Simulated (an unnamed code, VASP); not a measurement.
## PbSe in VASP and in the unnamed code

```
Pb Se
1.0
     0.00000    3.03536    3.03536
     3.03536    0.00000    3.03536
     3.03536    3.03536    0.00000
Pb Se
1 1
Direct
  0.25000 0.25000 0.25000
  0.00000 0.00000 0.00000
```

Change from the starting cell: species swapped into the CuS type (F-43m, No. 216).

Alike in both runs: task relaxation of cell and atoms; functional PBE; k mesh 6 × 6 × 6; occupations gaussian, width 0.1 eV; no spin polarisation.

|  | VASP | unnamed code |
| --- | --- | --- |
| version | VASP 6.6.1 | unnamed code |
| potentials or method | VASP PAW PBE potentials, release 64 (Pb_d, Se) | scalar-relativistic, plane waves, PAW |
| plane-wave cutoff (eV) | 600 | 420 |
| valence electrons in the cell | 20 | 30 |

VASP gave:

```
gap on the k mesh at the Fermi level, each at its own relaxed structure (eV)  : 0.80
relaxed volume (Å³/atom)                                                      : 41.13
relaxed length of the cell vector where the two differ most in proportion (Å) : 4.882
```

Task: What did the unnamed code give for the same quantities?

Result: gap on the k mesh at the Fermi level, each at its own relaxed structure (eV): 0.78; relaxed volume (Å³/atom): 40.74; relaxed length of the cell vector where the two differ most in proportion (Å): 4.866.

VASP's potentials hold 20 valence electrons a cell and the unnamed code's 30, so a difference there can come from the potentials and not from the codes.

Neither program's run includes spin-orbit coupling. Noted on VASP's run: the volume moved by over 15 %.

Run times:

- unnamed code: 12 s of wall time on 1 thread of an Arm Neoverse V2, started by `dft run input.yaml --threads 1 --pin off --max-ram 2048MiB --backend cpu --events-out ev --progress --plain --runs-dir out`.

Each time is that of a single run on a shared host, so it is rough. The unnamed code's time covers its whole relaxation, of 6 steps. The unnamed code was a development build.
